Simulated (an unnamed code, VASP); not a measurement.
**One calculation of TiMoSe4, two programs**

```
Ti Mo Se
1.0
     4.42890    0.00000    0.00000
     0.00000    4.42890    0.00000
     0.00000    0.00000    8.65704
Ti Mo Se
1 1 4
Direct
  0.50000 0.50000 0.50000
  0.00000 0.00000 0.50000
  0.50000 0.50000 0.28387
  0.50000 0.50000 0.71613
  0.00000 0.00000 0.20967
  0.00000 0.00000 0.79033
```

Alike in both runs: task single point; functional PBE; k mesh 4 × 4 × 2; occupations gaussian, width 0.1 eV; collinear spin.

|  | VASP | unnamed code |
| --- | --- | --- |
| version | VASP 6.6.1 | unnamed code |
| potentials or method | VASP PAW PBE potentials, release 64 (Ti_sv, Mo_sv, Se) | scalar-relativistic, plane waves, PAW |
| plane-wave cutoff (eV) | 520 | 420 |
| valence electrons in the cell | 50 | 90 |

VASP gave:

| Item | Value |
| --- | --- |
| gap on the k mesh at the Fermi level (eV) | none |
| pressure (GPa) | 12.8 |
| traceless stress, the component that is largest in VASP (GPa) | 33.70 |
| rms of the force components (eV/Å) | 5.026 |
| net moment per atom (μB) | 0.09 |
| size of the moment on the site where the two differ most (μB) | 1.06 |

Task: What did the unnamed code give for the same quantities?

Result: gap on the k mesh at the Fermi level (eV): none; pressure (GPa): 12.9; traceless stress, the component that is largest in VASP (GPa): 33.75; rms of the force components (eV/Å): 5.047; net moment per atom (μB): 0.09; size of the moment on the site where the two differ most (μB): 0.88.

Site moments also hang on the region over which each program counts them. Atom by atom the forces differ by 0.021 eV/Å (rms over components). A gap of «none» marks a metal or a gap that the smearing closes. With one functional, cell and mesh, what is left measures potentials, basis and numerics. VASP's potentials hold 50 valence electrons a cell and the unnamed code's 90, so a difference there can come from the potentials and not from the codes. The unnamed code's warnings: seeded moment not kept.

The k mesh is coarse, so the values compare programs but aren't converged.

Cost of the runs:

|  | VASP | unnamed code |
| --- | --- | --- |
| wall time | not given | 40 s |
| run on | 1 core | 1 thread |
| processor | Intel Xeon Platinum 8559C (Emerald Rapids) | Intel Xeon Platinum 8259CL (Skylake/Cascade Lake) |
| launch command | `mpirun -np 1 vasp_std > vasp.out` | `dft run input.yaml --threads 1 --pin off --max-ram 2560MiB --backend cpu --events-out ev --progress --plain --runs-dir out` |

Each time is that of a single run on a shared host, so it is rough. A time includes anything else that the run computed. The unnamed code was a development build.
